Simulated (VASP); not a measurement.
**KBr: single point with PBE**

Crystal: KBr.

```
K Br
1.0
     0.00000    3.35168    3.35168
     3.35168    0.00000    3.35168
     3.35168    3.35168    0.00000
K Br
1 1
Direct
  0.00000 0.00000 0.00000
  0.50000 0.50000 0.50000
```

| Property | Result |
| --- | --- |
| Program | VASP 6.6.1 |
| Task | single point |
| Functional | PBE |
| Potentials or basis | VASP PAW PBE potentials, release 64 (K_sv, Br) |
| Cutoff | 500 eV |
| k mesh | 6 × 6 × 6 |
| Occupations | gaussian, width 0.02 eV |
| Spin | no spin polarisation |
| Dipole correction | no |
| Further INCAR settings | ALGO = Normal; EDIFF = 1e-06; NBANDS = 15 |

The pressure is 0.0 GPa and the band gap on the k mesh is 4.31 eV.

Levels at points of the mesh, in eV from the valence-band top:
```
           k point  band 5  band 6  band 7  band 8  band 9  band 10  band 11  band 12
(0.00, 0.00, 0.00)  -11.36    0.00    0.00    0.00    4.31     7.59     7.59     7.59
(0.50, 0.00, 0.00)  -11.13   -1.09   -0.30   -0.30    6.49     8.06     9.63     9.63
(0.50, 0.50, 0.00)  -11.39   -0.76   -0.27   -0.27    5.91     7.03     9.25     9.29
```

Run time: 18 s on 1 thread of Intel(R) Xeon(R) Platinum 8488C (Sapphire Rapids) (shared host), peak memory 0.2 GiB.
